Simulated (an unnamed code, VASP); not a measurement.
# H: VASP beside the unnamed code

```
H
1.0
     1.89864   -3.39047    0.00000
     1.89864    3.39047    0.00000
     0.00000    0.00000    5.00461
H
4
Direct
  0.67923 0.32077 0.14946
  0.32077 0.67923 0.64946
  0.32077 0.67923 0.85054
  0.67923 0.32077 0.35054
```

Alike in both runs: task relaxation of cell and atoms; functional PBE; k mesh 6 × 6 × 4; occupations gaussian, width 0.1 eV; no spin polarisation.

|  | VASP | unnamed code |
| --- | --- | --- |
| version | VASP 6.6.1 | unnamed code |
| potentials or method | VASP PAW PBE potentials, release 64 (H) | scalar-relativistic, plane waves, PAW |
| plane-wave cutoff (eV) | 600 | 420 |
| valence electrons in the cell | 4 | 4 |

VASP gave:

- gap on the k mesh at the Fermi level, each at its own relaxed structure (eV): 9.47
- relaxed volume (Å³/atom): 15.14
- relaxed length of the cell vector where the two differ most in proportion (Å): 4.702

Q: Estimate the unnamed code's values.

A: gap on the k mesh at the Fermi level, each at its own relaxed structure (eV): 9.14; relaxed volume (Å³/atom): 16.05; relaxed length of the cell vector where the two differ most in proportion (Å): 5.207.

One of these differences is far larger than is usual between the two programs; its cause wasn't traced.

Cost of the runs:

- unnamed code: 16 s of wall time on 1 thread of an Intel Xeon at 2.5 GHz (Skylake/Cascade Lake), started by `dft run input.yaml --threads 1 --pin off --max-ram 2560MiB --backend cpu --events-out ev --progress --plain --runs-dir out`.

Each run was timed once on a shared host, so it is rough. The unnamed code's time covers its whole relaxation, of 7 steps. The unnamed code was a development build. These times show the scale of the cost.
